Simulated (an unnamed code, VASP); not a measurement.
InTe4: VASP beside the unnamed code

File INCAR:

```
PREC = Accurate ; ENCUT = 600
EDIFF = 1E-6 ; ISMEAR = 0
SIGMA = 0.2 ; LREAL = F
LASPH = T ; NELM = 60
ALGO = Normal ; ISIF = 3
LWAVE = F ; LCHARG = F
GGA = PE ; IBRION = 2
NSW = 36 ; EDIFFG = -0.08
```

The input KPOINTS:

```
regular mesh
0
Gamma
  4 4 4
```

POSCAR

```
InTe4
1.0
   -3.2138989300      3.2138989300      4.0230407300
    3.2138989300     -3.2138989300      4.0230407300
    3.2138989300      3.2138989300     -4.0230407300
In Te
1 4
Direct
    0.0000000000      0.0000000000      0.0000000000
    0.5000000000      0.5000000000      0.5000000000
    0.0000000000      0.0000000000      0.5000000000
    0.5000000000      0.0000000000      0.0000000000
    0.0000000000      0.5000000000      0.0000000000
```

Input for the unnamed code:

```yaml
crystal:
  lattice:
    - [-3.21389893, 3.21389893, 4.02304073]
    - [3.21389893, -3.21389893, 4.02304073]
    - [3.21389893, 3.21389893, -4.02304073]
  atoms:
    - { symbol: In, position: [0.0, 0.0, 0.0] }
    - { symbol: Te, position: [0.5, 0.5, 0.5] }
    - { symbol: Te, position: [0.0, 0.0, 0.5] }
    - { symbol: Te, position: [0.5, 0.0, 0.0] }
    - { symbol: Te, position: [0.0, 0.5, 0.0] }
basis:
  ecutwfc: 420
kpoints:
  mp_grid: { grid: [4, 4, 4] }
hamiltonian:
  xc: pbe
scf:
  occupations: { method: gaussian, width: 0.2 }
  lower_state_search: "off"
output:
  forces: true
  stress: true
  eigenvalues: true
relax:
  adjacent_minimum: "off"
  f_tol: 0.08
  max_steps: 16
  cell: { stress_tol: 0.8 }
```

Alike in both runs: task relaxation of cell and atoms; functional PBE; k mesh 4 × 4 × 4; occupations gaussian, width 0.2 eV; no spin polarisation.

|  | VASP | unnamed code |
| --- | --- | --- |
| version | VASP 6.6.1 | unnamed code |
| potentials or method | VASP PAW PBE potentials, release 64 (In_d, Te), cutoff 600 eV | scalar-relativistic, plane waves, PAW |
| valence electrons in the cell | 37 | 77 |

|  | VASP | unnamed code | unnamed code less VASP |
| --- | --- | --- | --- |
| gap on the k mesh at the Fermi level, each at its own relaxed structure (eV) | none | none | - |
| relaxed volume (Å³/atom) | 40.51 | 41.73 | +1.222 |
| relaxed length of the cell vector where the two differ most in proportion (Å) | 6.832 | 7.006 | +0.1744 |

A gap of «none» marks a metal or a gap that the smearing closes. VASP's potentials hold 37 valence electrons a cell and the unnamed code's 77, so a difference there can come from the potentials and not from the codes.

Spin-orbit coupling is off throughout. Noted on VASP's run: the volume moved by over 15 %.

How long it took:

|  | VASP | unnamed code |
| --- | --- | --- |
| wall time | not given | 72 s |
| run on | 1 core | 1 thread |
| processor | Intel Xeon 6975P-C (Granite Rapids) | Intel Xeon at 2.7 GHz |
| launch command | `mpirun -np 1 vasp_std > vasp.out` | `dft run input.yaml --threads 1 --pin off --max-ram 2560MiB --backend cpu --events-out ev --progress --plain --runs-dir out` |

Each time is that of a single run on a shared host, so it is rough. The unnamed code's time covers its whole relaxation, of 11 steps. The unnamed code was a development build. These times show the scale of the cost.
